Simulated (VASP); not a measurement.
# Hf3Si4O16 (a cell with a defect) in VASP: a series of runs, part 3 of 3

VASP 6.6.1. The steps go on from the part before.

## 5. Single point, PBE, collinear spin

File INCAR:

```
PREC = Accurate
ENCUT = 520
EDIFF = 1E-6
ISMEAR = -1
SIGMA = 0.01
LREAL = F
LASPH = T
NELM = 200
ALGO = Normal
ISIF = 2
LWAVE = F
LCHARG = F
ISPIN = 2
MAGMOM = 0 -0.01 0 0 0 0 0 0.06 0.04 0.24 0 0 0 0.07 0.04 0.24 0 0.04 0.07 0.04 0.06 0 0
LORBIT = 11
NUPDOWN = 1.0
LMAXMIX = 4
GGA = PE
NBANDS = 92
NELECT = 145.0
GGA_COMPAT = F
```

File KPOINTS:

```
Automatic mesh
0
Gamma
  1 1 1
```

File POSCAR:

```
Hf3Si4O16
1.0
    6.6465279200      0.0000000000      0.0000000000
    0.0000000000      6.6465279200      0.0000000000
    0.0000000000      0.0000000000      6.0147349600
Hf Si O
3 4 16
Direct
   -0.0005751875     -0.0005244844     -0.0000696623
   -0.0006401839      0.4994699548      0.2584561099
    0.4994034539     -0.0005252366      0.7413400640
   -0.0007188716      0.4994964348      0.7482057031
    0.4993968339     -0.0005562303      0.2516972086
   -0.0005738334     -0.0005038721      0.4999537004
    0.4993632826      0.4994651403     -0.0000151295
    0.0013786145      0.8144998509      0.3257501807
    0.4972818951      0.2904943789      0.8577596576
    0.1764739446      0.4928801984      0.5659875327
    0.6948590385      0.0010906446      0.0865549361
    0.3040109098     -0.0022945815      0.0863447855
    0.8222392301      0.5061007853      0.5657780472
   -0.0022708097      0.1844047019      0.3256490956
    0.5017297813      0.7084405658      0.8577315600
    0.2903052576      0.4974813978      0.1420606237
    0.8143615832      0.0016410072      0.6740242134
    0.0005819580      0.6949110958      0.9134828112
    0.4923349513      0.1765953614      0.4339449730
   -0.0023485947      0.3040828271      0.9134809824
    0.5060911562      0.8223413887      0.4340470557
    0.1842634252     -0.0025848082      0.6743608866
    0.7082475326      0.5015715032      0.1424162504
```

Potentials or basis: VASP PAW PBE potentials, release 64 (Hf_pv, Si, O).

On the command line:

```bash
cat potpaw_PBE.64/Hf_pv/POTCAR potpaw_PBE.64/Si/POTCAR potpaw_PBE.64/O/POTCAR > POTCAR
mpirun -np 1 vasp_gam > vasp.out
```

OUTCAR:

```text
PREC = Accurate
   ENCUT = 520
   EDIFF = 1E-6
   ISMEAR = -1
   LREAL = F
   LASPH = T
   NELM = 200
   ISIF = 2
   ISPIN = 2
   LORBIT = 11
   NUPDOWN = 1.0
   GGA = PE
   NELECT = 145.0

 ion  position               nearest neighbor table
   1  0.999  0.999  1.000-  18 2.09  12 2.09  11 2.09  20 2.09  22 2.31  14 2.31   8 2.31  17 2.31
                             6 3.01   6 3.01   2 3.67   2 3.67   3 3.67   3 3.67
   2  0.999  0.499  0.258-  16 2.06  23 2.06   8 2.13  14 2.13  13 2.19  10 2.19  20 2.45  18 2.45
                             4 2.95   4 3.07   1 3.67   1 3.67
   3  0.499  0.999  0.741-   9 2.06  15 2.06  17 2.13  22 2.13  21 2.19  19 2.19  12 2.45  11 2.45
                             5 2.95   5 3.07   1 3.67   1 3.67
   4  0.999  0.499  0.748-  10 1.61  13 1.61  18 1.64  20 1.64   2 2.95   2 3.07
   5  0.499  0.999  0.252-  19 1.61  21 1.61  11 1.64  12 1.64   3 2.95   3 3.07
   6  0.999  0.999  0.500-  17 1.62  14 1.62  22 1.62   8 1.62   1 3.01   1 3.01
   7  0.499  0.499  1.000-   9 1.63  16 1.63  15 1.63  23 1.63
   8  0.001  0.814  0.326-   6 1.62   2 2.13   1 2.31
   9  0.497  0.290  0.858-   7 1.63   3 2.06
  10  0.176  0.493  0.566-   4 1.61   2 2.19
  11  0.695  0.001  0.087-   5 1.64   1 2.09   3 2.45
  12  0.304  0.998  0.086-   5 1.64   1 2.09   3 2.45
  13  0.822  0.506  0.566-   4 1.61   2 2.19
  14  0.998  0.184  0.326-   6 1.62   2 2.13   1 2.31
  15  0.502  0.708  0.858-   7 1.63   3 2.06
  16  0.290  0.497  0.142-   7 1.63   2 2.06
  17  0.814  0.002  0.674-   6 1.62   3 2.13   1 2.31
  18  0.001  0.695  0.913-   4 1.64   1 2.09   2 2.45
  19  0.492  0.177  0.434-   5 1.61   3 2.19
  20  0.998  0.304  0.913-   4 1.64   1 2.09   2 2.45
  21  0.506  0.822  0.434-   5 1.61   3 2.19
  22  0.184  0.997  0.674-   6 1.62   3 2.13   1 2.31
  23  0.708  0.502  0.142-   7 1.63   2 2.06

  LATTYP: Found a simple tetragonal cell.
 ALAT       =     6.6465279200
 C/A-ratio  =     0.9049439094

  Lattice vectors:

 A1 = (   6.6465279200,   0.0000000000,   0.0000000000)
[... 302 lines left out ...]
     83       8.7812      0.00000
     84       8.9056      0.00000
 Fermi energy:         2.7958625119

 spin component 2

 k-point     1 :       0.0000    0.0000    0.0000
  band No.  band energies     occupation
      1     -27.9580      1.00000
      2     -27.9498      1.00000
      3     -27.9458      1.00000
      4     -27.4426      1.00000
      5     -27.4419      1.00000
      6     -27.3313      1.00000
[... 76 lines left out ...]
     83       8.8027      0.00000
     84       8.9232      0.00000
 [bands above 84 left out]

------------------------ aborting loop because EDIFF is reached ----------------------------------------

  FORCE on cell =-STRESS in cart. coord.  units (eV):
  Direction    XX          YY          ZZ          XY          YZ          ZX
  --------------------------------------------------------------------------------------
  -------------------------------------------------------------------------------------
  Total       25.6146210     25.6056822     35.7076226      0.9864939      0.0009234      0.0051183
  in kB      154.4515796    154.3976804    215.3105730      5.9483819      0.0055677      0.0308627
  external PRESSURE =     174.7199443 kB  Pullay stress =       0.0000000 kB

 VOLUME and BASIS-vectors are now :
 -----------------------------------------------------------------------------
  energy-cutoff  :      520.00
  volume of cell :      265.71
      direct lattice vectors                 reciprocal lattice vectors
     6.646527920  0.000000000  0.000000000     0.150454495  0.000000000  0.000000000
     0.000000000  6.646527920  0.000000000     0.000000000  0.150454495  0.000000000
     0.000000000  0.000000000  6.014734960     0.000000000  0.000000000  0.166258365

 POSITION                                       TOTAL-FORCE (eV/Angst)
 -----------------------------------------------------------------------------------
      6.64270      6.64304      6.01432        -0.003219      0.000526      0.005359
      6.64227      3.31974      1.55454        -0.000058      0.002262      0.056316
      3.31930      6.64304      4.45896         0.000206      0.000160     -0.048516
      6.64175      3.31992      4.50026        -0.003052      0.000121      0.075650
      3.31925      6.64283      1.51389        -0.005593     -0.002024     -0.075297
      6.64271      6.64318      3.00709        -0.000147     -0.004006     -0.005105
[... 15 lines left out ...]
      1.22471      6.62935      4.05610         0.133481     -0.000280      0.117199
      4.70739      3.33371      0.85660         0.185766     -0.002312      0.064874
 -----------------------------------------------------------------------------------
    total drift:                                0.000129      0.000372      0.000258

  FREE ENERGIE OF THE ION-ELECTRON SYSTEM (eV)
  ---------------------------------------------------
  free  energy   TOTEN  =      -180.3736801185 eV

  energy  without entropy=     -180.3702715777  energy(sigma->0) =     -180.37197585

 total charge

# of ion       s       p       d       tot
------------------------------------------
    1        0.276   6.645   1.454   8.375
    2        0.282   6.640   1.458   8.379
    3        0.282   6.639   1.457   8.379
    4        0.682   1.060   0.000   1.742
    5        0.682   1.060   0.000   1.742
    6        0.669   1.064   0.000   1.732
[... 15 lines left out ...]
   22        1.549   3.661   0.000   5.211
   23        1.554   3.612   0.000   5.167
--------------------------------------------------
tot         28.416  81.978   4.369 114.764

 magnetization (x)

# of ion       s       p       d       tot
------------------------------------------
    1       -0.000  -0.000  -0.002  -0.002
    2       -0.001   0.005  -0.003   0.001
    3       -0.001   0.005  -0.003   0.001
    4       -0.002  -0.001   0.000  -0.003
    5       -0.002  -0.001   0.000  -0.003
    6       -0.000   0.000   0.000  -0.000
[... 15 lines left out ...]
   22       -0.000   0.001   0.000   0.001
   23        0.001   0.041   0.000   0.042
--------------------------------------------------
tot          0.008   0.856  -0.008   0.856
```

OSZICAR:

```text
N       E                     dE             d eps       ncg     rms          rms(c)
DAV:   1     0.136863705101E+04    0.13686E+04   -0.92321E+04   376   0.161E+03
DAV:   2    -0.108201086256E+03   -0.14768E+04   -0.14105E+04   464   0.419E+02
[... 15 lines left out ...]
DAV:  18    -0.180373931398E+03   -0.33057E-03   -0.65678E-04   424   0.106E-01    0.745E-01
DAV:  19    -0.180373447293E+03    0.48410E-03   -0.27435E-04   440   0.758E-02    0.655E-02
DAV:  20    -0.180373762562E+03   -0.31527E-03   -0.12026E-04   416   0.583E-02    0.360E-01
DAV:  21    -0.180373646252E+03    0.11631E-03   -0.42663E-05   520   0.383E-02    0.124E-01
DAV:  22    -0.180373680345E+03   -0.34093E-04   -0.26038E-05   376   0.264E-02    0.325E-02
DAV:  23    -0.180373680118E+03    0.22641E-06   -0.30794E-06   336   0.665E-03
   1 F= -.18037368E+03 E0= -.18037198E+03  d E =-.340854E-02  mag=     1.0000
```

stdout:

```text
POSCAR found type information on POSCAR HfSiO
 POSCAR found :  3 types and      23 ions
 scaLAPACK will be used
 -----------------------------------------------------------------------------
|                                                                             |
|                                                                             |
|     You have a (more or less) 'large supercell' and for larger cells it     |
|     might be more efficient to use real-space projection operators.         |
|     Therefore, try LREAL= Auto in the INCAR file.                           |
|     Mind: For very accurate calculation, you might also keep the            |
|     reciprocal projection scheme (i.e. LREAL=.FALSE.).                      |
|                                                                             |
 -----------------------------------------------------------------------------

 LDA part: xc-table for (Slater+PW92), standard interpolation
 POSCAR, INCAR and KPOINTS ok, starting setup
 FFT: planning ... GRIDC
 FFT: planning ... GRID_SOFT
 FFT: planning ... GRID
 WAVECAR not read
 entering main loop
 the old and the new charge density differ
 old charge density:   142.00000 new  145.00000
    0.955E+01
```

It took 1.8 min on 1 thread of Intel Xeon 8259CL, shared host; peak memory 0.39 GiB.

Results:

| Item | Value |
| --- | --- |
| Free energy | -180.3737 eV |
| Largest force | 0.205 eV/Å |
| Net moment | 1.00 μB per cell |
| Site moments | Hf -0.00, +0.00 (each value once); Si -0.00; O +0.00, +0.04, +0.17 (each value once) μB |
| Valence electrons inside the program's atomic spheres | Hf 8.38; Si 1.74, 1.73, 1.68 (each value once); O 5.21, 5.17, 5.11, 5.19 (each value once) |

Forces on the atoms (eV/Å):
```
Hf  -0.003  0.001  0.005
Hf   0.000  0.002  0.056
Hf   0.000  0.000 -0.049
Si  -0.003  0.000  0.076
Si  -0.006 -0.002 -0.075
Si   0.000 -0.004 -0.005
Si   0.002  0.002  0.001
O    0.000 -0.129 -0.117
O    0.001 -0.192 -0.072
O    0.003 -0.003 -0.146
O    0.140 -0.002 -0.096
O   -0.134  0.005 -0.094
O   -0.002  0.002 -0.144
O   -0.003  0.135 -0.117
O   -0.002  0.188 -0.071
O   -0.189  0.000  0.068
O   -0.130 -0.001  0.121
O    0.001  0.133  0.090
O   -0.002  0.005  0.149
O    0.006 -0.134  0.092
O    0.002 -0.004  0.147
O    0.133  0.000  0.117
O    0.186 -0.002  0.065
```

Caveat: the k points lie up to 1.04 Å⁻¹ apart, too coarse for converged energies, forces and pressures; the cell carries a net charge on a neutralising background, which shifts energy and pressure; the cell is charged against a uniform background, so pressure and absolute levels hang on convention; the total moment is fixed, so each spin has its own Fermi level and the state may be an excited one.
